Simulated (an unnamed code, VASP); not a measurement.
## FeAg2TeS4 in VASP and in the unnamed code

INCAR

```
PREC     = Accurate       # precision mode
ENCUT    = 600            # plane-wave cutoff, eV
EDIFF    = 1E-6           # SCF threshold, eV
ISMEAR   = -1             # smearing method
SIGMA    = 0.1            # smearing width, eV
LREAL    = F              # projectors in reciprocal space
LASPH    = T              # aspherical terms in the spheres
NELM     = 120            # most SCF steps
ALGO     = Normal         # electronic algorithm
ISIF     = 2              # what is computed and relaxed
LWAVE    = F              # write WAVECAR
LCHARG   = F              # write CHGCAR
GGA      = PE             # functional
NBANDS   = 40             # bands
GGA_COMPAT= F
```

File KPOINTS:

```
Automatic mesh
0
Gamma
  4 4 4
```

POSCAR

```
FeAg2TeS4
1.0
    0.0000000000      5.7637790000      0.0000000000
    5.7637790000      0.0000000000      0.0000000000
    2.8818890000      2.8818890000     -5.5027020000
Fe Te Ag S
1 1 2 4
Direct
    0.0000000000      0.0000000000      0.0000000000
    0.5000000000      0.5000000000      0.0000000000
    0.2500000000      0.7500000000      0.5000000000
    0.7500000000      0.2500000000      0.5000000000
    0.3770000000      0.3770000000      0.7360000000
    0.6230000000      0.1130000000      0.2640000000
    0.8870000000      0.8870000000      0.7360000000
    0.1130000000      0.6230000000      0.2640000000
```

Input for the unnamed code:

```yaml
crystal:
  lattice:
    - [0.0, 5.763779, 0.0]
    - [5.763779, 0.0, 0.0]
    - [2.881889, 2.881889, -5.502702]
  atoms:
    - { symbol: Fe, position: [0.0, 0.0, 0.0] }
    - { symbol: Te, position: [0.5, 0.5, 0.0] }
    - { symbol: Ag, position: [0.25, 0.75, 0.5] }
    - { symbol: Ag, position: [0.75, 0.25, 0.5] }
    - { symbol: S, position: [0.377, 0.377, 0.736] }
    - { symbol: S, position: [0.623, 0.113, 0.264] }
    - { symbol: S, position: [0.887, 0.887, 0.736] }
    - { symbol: S, position: [0.113, 0.623, 0.264] }
  symmetry: { tolerance: 0.0003 }
kpoints:
  mp_grid: { grid: [4, 4, 4], shift: [0, 0, 0] }
magnetization:
  spin_polarized: false
scf:
  occupations: { method: fermi_dirac }
hamiltonian:
  pseudopotentials: { kind: paw }
  xc: pbe
basis:
  ecutwfc: 420
output:
  forces: true
  stress: true
  eigenvalues: true
```

Alike in both runs: task single point; functional PBE; k mesh 4 × 4 × 4; no spin polarisation.

|  | VASP | unnamed code |
| --- | --- | --- |
| version | VASP 6.6.1 | unnamed code |
| potentials or method | VASP PAW PBE potentials, release 64 (Fe, Te, Ag, S) | PAW plane waves |
| plane-wave cutoff (eV) | 600 | 420 |
| occupations | fermi-dirac, width 0.1 eV | fermi-dirac |
| valence electrons in the cell | 60 | 94 |

```csv
,VASP,unnamed code,unnamed code less VASP
gap on the k mesh at the Fermi level (eV),none,none,-
pressure (GPa),1.5,1.5,+0.05
"traceless stress, the component that is largest in VASP (GPa)",-1.07,-1.08,-0.014
rms of the force components (eV/Å),0.964,0.977,+0.0131
```

Atom by atom the forces differ by 0.015 eV/Å (rms over components). A gap of «none» marks a metal or a gap that the smearing closes. VASP's potentials hold 60 valence electrons a cell and the unnamed code's 94, so a difference there can come from the potentials and not from the codes.

Spin-orbit coupling is off throughout.

How long it took:

- unnamed code: 12 s of wall time on 1 thread of an Arm Neoverse V1, started by `dft run input.yaml --threads 1 --pin off --max-ram 2560MiB --backend cpu --events-out ev --progress --plain --runs-dir out`.

Each run was timed once on a host shared with other jobs, which can slow it. A run may also have computed things that aren't shown. The unnamed code was a development build. These times show the scale of the cost.
